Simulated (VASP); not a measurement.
Wanted: the native input for a VASP 6.6.1 run.

| Quantity | Value |
| --- | --- |
| Task | relaxation of cell and atoms |
| Functional | PBEsol |
| Potentials or basis | VASP PAW PBE potentials, release 64 (Mg, O) |
| Cutoff | 600 eV |
| k mesh | 10 × 10 × 10 |
| Occupations | gaussian, width 0.01 eV |
| Spin | no spin polarisation |
| Target pressure | 15 GPa |
| Dipole correction | no |
| Further INCAR settings | ALGO = Normal; EDIFF = 1e-07; IBRION = 2; EDIFFG = -0.001; NSW = 80; ISIF = 3 |

The structure of MgO lies in POSCAR:

```
MgO
1.0
    0.0000000000      2.0862311334      2.0862311334
    2.0862311334      0.0000000000      2.0862311334
    2.0862311334      2.0862311334      0.0000000000
Mg O
1 1
Direct
    0.0000000000      0.0000000000      0.0000000000
    0.5000000000      0.5000000000      0.5000000000
```

These files were run (other wordings do the same):

INCAR

```
PREC = Accurate
ENCUT = 600
EDIFF = 1E-7
ISMEAR = 0
SIGMA = 0.01
LREAL = False
LASPH = True
NELM = 120
ALGO = Normal
ISIF = 3
LWAVE = False
LCHARG = False
GGA = PS
IBRION = 2
NSW = 80
EDIFFG = -0.001
PSTRESS = 150.0
GGA_COMPAT = False
NELMIN = 4
```

KPOINTS

```
Automatic mesh
0
Gamma
  10 10 10
```

Potentials or basis: VASP PAW PBE potentials, release 64 (Mg, O).

Command:

```bash
$ cat potpaw_PBE.64/Mg/POTCAR potpaw_PBE.64/O/POTCAR > POTCAR
$ mpirun -np 1 vasp_std > vasp.out
```

Results of the run:

```yaml
Relaxed_volume: 8.61 Å³/atom
Relaxed_cell: a = 2.898 Å, b = 2.898 Å, c = 2.898 Å, α = 60.00°, β = 60.00°, γ = 60.00°
Space_group_after_relaxing_to_0.1_Å: Fm-3m (No. 225)
Energy_change_on_relaxing_the_run_minimises_the_enthalpy: +27.9 meV/atom
Ionic_steps: 6
Pressure_after_relaxing: 15.0 GPa
Band_gap_on_the_k_mesh: 5.47 eV
```

Caveat: the cell is relaxed towards a set pressure, so the run minimises the enthalpy, not the energy; the PAW data sets were made with another functional, which shifts forces and pressure a little.

It took 44 s on 1 thread of Intel Xeon 8481C (shared host), peak memory 0.15 GiB.
